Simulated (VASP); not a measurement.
Crystal: Se.

```xyz
6
Lattice="5.6810 3.2799 1.4763 -5.6810 3.2799 1.4763 0.0000 -6.5599 1.4763" Properties=species:S:1:pos:R:3 pbc="T T T"
Se    0.6712   -4.5696    2.0098
Se    3.6218    2.8661    2.0098
Se   -4.2930    1.7035    2.0098
Se   -0.6712    4.5696    2.4192
Se   -3.6218   -2.8661    2.4192
Se    4.2930   -1.7035    2.4192
```

```yaml
Program: VASP 6.6.1
Task: relaxation of cell and atoms
Functional: PBE
Dispersion: D3(BJ)
Potentials_or_basis: VASP PAW PBE potentials, release 64 (Se)
Cutoff: 600 eV
k_mesh: 6 × 6 × 6
Occupations: gaussian, width 0.02 eV
Spin: no spin polarisation
```

At the start: pressure 0.8 GPa; volume 27.51 Å³/atom.

Task: Where does the relaxation end?

Result: Over 22 steps the energy falls by 26.7 meV/atom and the volume is 25.10 Å³/atom (-8.8 %); space group R-3 (No. 148, to 0.1 Å) before and after.

Step by step:
| step | energy change (eV) | largest force (eV/Å) | pressure (GPa) | volume (Å³) |
| --- | --- | --- | --- | --- |
| 1 | 0.0000 | 0.5220 | 0.85 | 165.05 |
| 2 | -0.0167 | 0.1606 | -1.85 | 168.56 |
| 3 | -0.0291 | 0.1502 | -0.83 | 167.14 |
| 4 | -0.0518 | 0.1492 | -0.73 | 164.79 |
| 5 | -0.1068 | 0.1561 | -0.24 | 157.87 |
| 6 | -0.1249 | 0.2152 | 1.94 | 144.60 |
| 7 | -0.1360 | 0.1882 | 0.84 | 149.98 |
| 8 | -0.1482 | 0.0904 | -0.02 | 149.77 |
| 9 | -0.1485 | 0.1034 | -0.21 | 149.73 |
| 10 | -0.1516 | 0.0866 | -0.10 | 149.10 |
| 11 | -0.1548 | 0.0353 | 0.27 | 147.36 |
| 12 | -0.1549 | 0.0426 | 0.21 | 147.61 |
| 13 | -0.1565 | 0.0500 | 0.04 | 148.21 |
| 14 | -0.1571 | 0.0895 | -0.43 | 150.00 |
| 15 | -0.1576 | 0.0723 | -0.25 | 149.30 |
| 16 | -0.1585 | 0.0554 | -0.16 | 149.36 |
| 17 | -0.1593 | 0.0274 | 0.01 | 149.47 |
| 18 | -0.1594 | 0.0224 | 0.07 | 149.50 |
| 19 | -0.1595 | 0.0224 | 0.05 | 149.61 |
| 20 | -0.1597 | 0.0228 | 0.01 | 149.94 |
| 21 | -0.1601 | 0.0241 | -0.07 | 150.59 |
| 22 | -0.1602 | 0.0162 | 0.00 | 150.58 |

Final structure:
```yaml
crystal:
  lattice:
    - [5.42743, 3.13352, 1.47566]
    - [-5.42742, 3.13353, 1.47566]
    - [0.00000, -6.26705, 1.47566]
  atoms:
    - { symbol: Se, position: [0.30555, 0.16926, 0.91643] }
    - { symbol: Se, position: [0.91643, 0.30555, 0.16926] }
    - { symbol: Se, position: [0.16926, 0.91643, 0.30555] }
    - { symbol: Se, position: [0.69445, 0.83074, 0.08357] }
    - { symbol: Se, position: [0.08357, 0.69445, 0.83074] }
    - { symbol: Se, position: [0.83074, 0.08357, 0.69445] }
```

The PBE+D3(BJ) cell relaxation behind this (6 atoms in its input) took 31 min (wall time) on one MPI rank of AMD EPYC 9R45 (Zen 5). Command: `mpirun -np 1 vasp_std > vasp.out`. The host was shared with other jobs, which can slow a run.
